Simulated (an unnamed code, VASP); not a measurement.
## Two plane-wave programs on AlRh

Contents of INCAR:

```
SYSTEM = AlRh
ALGO     = Normal         ! electronic algorithm
EDIFF    = 1E-6           ! SCF threshold, eV
ENCUT    = 500            ! plane-wave cutoff, eV
GGA      = CA             ! functional
GGA_COMPAT= .FALSE.      
ISIF     = 2              ! what is computed and relaxed
ISMEAR   = 1              ! smearing method
LASPH    = .TRUE.         ! aspherical terms in the spheres
LCHARG   = .FALSE.        ! write CHGCAR
LREAL    = .FALSE.        ! projectors in reciprocal space
LWAVE    = .FALSE.        ! write WAVECAR
NBANDS   = 16             ! bands
NELM     = 120            ! most SCF steps
PREC     = Accurate       ! precision mode
SIGMA    = 0.1            ! smearing width, eV
```

KPOINTS

```
k-points
0
G
  7 7 7
  0 0 0
```

Contents of POSCAR:

```
AlRh
1.0
    2.9773200000      0.0000000000      0.0000000000
    0.0000000000      2.9773200000      0.0000000000
    0.0000000000      0.0000000000      2.9773200000
Al Rh
1 1
Direct
    0.0281400000      0.0348000000      0.9868106374
    0.5135800000      0.4083200000      0.4864700000
```

Input for the unnamed code:

```yaml
crystal:
  lattice:
    - [2.97732, 0.0, 0.0]
    - [0.0, 2.97732, 0.0]
    - [0.0, 0.0, 2.97732]
  atoms:
    - { symbol: Al, position: [0.02814, 0.0348, 0.9868106373517123] }
    - { symbol: Rh, position: [0.51358, 0.40832, 0.48647] }
basis:
  ecutwfc: 540.0
  xc_grid: 2
kpoints:
  mp_grid:
    grid: [7, 7, 7]
hamiltonian:
  xc: lda
scf:
  convergence:
    dr2_threshold: 1.0e-09
  occupations:
    method: methfessel_paxton
    width: 0.1
output:
  forces: true
  stress: true
```

Alike in both runs: task single point; functional LDA; k mesh 7 × 7 × 7; occupations methfessel-paxton of order 1, width 0.1 eV; no spin polarisation.

|  | VASP | unnamed code |
| --- | --- | --- |
| version | VASP 6.6.1 | unnamed code |
| potentials or method | VASP PAW LDA potentials, release 64 (Al, Rh_pv), cutoff 500 eV | plane waves, PAW |
| valence electrons in the cell | 18 | 20 |

|  | VASP | unnamed code | unnamed code less VASP |
| --- | --- | --- | --- |
| pressure (GPa) | 4.7 | 4.0 | -0.75 |
| traceless stress, the component that is largest in VASP (GPa) | -4.43 | -4.26 | +0.177 |
| rms of the force components (eV/Å) | 1.359 | 1.333 | -0.0262 |

LDA's correlation is that of Perdew and Zunger in VASP and of Perdew and Wang (1992) in the unnamed code. Atom by atom the forces differ by 0.026 eV/Å (rms over components). VASP's potentials hold 18 valence electrons a cell and the unnamed code's 20, so a difference there can come from the potentials and not from the codes. The unnamed code's warnings: stress scf threshold loose.
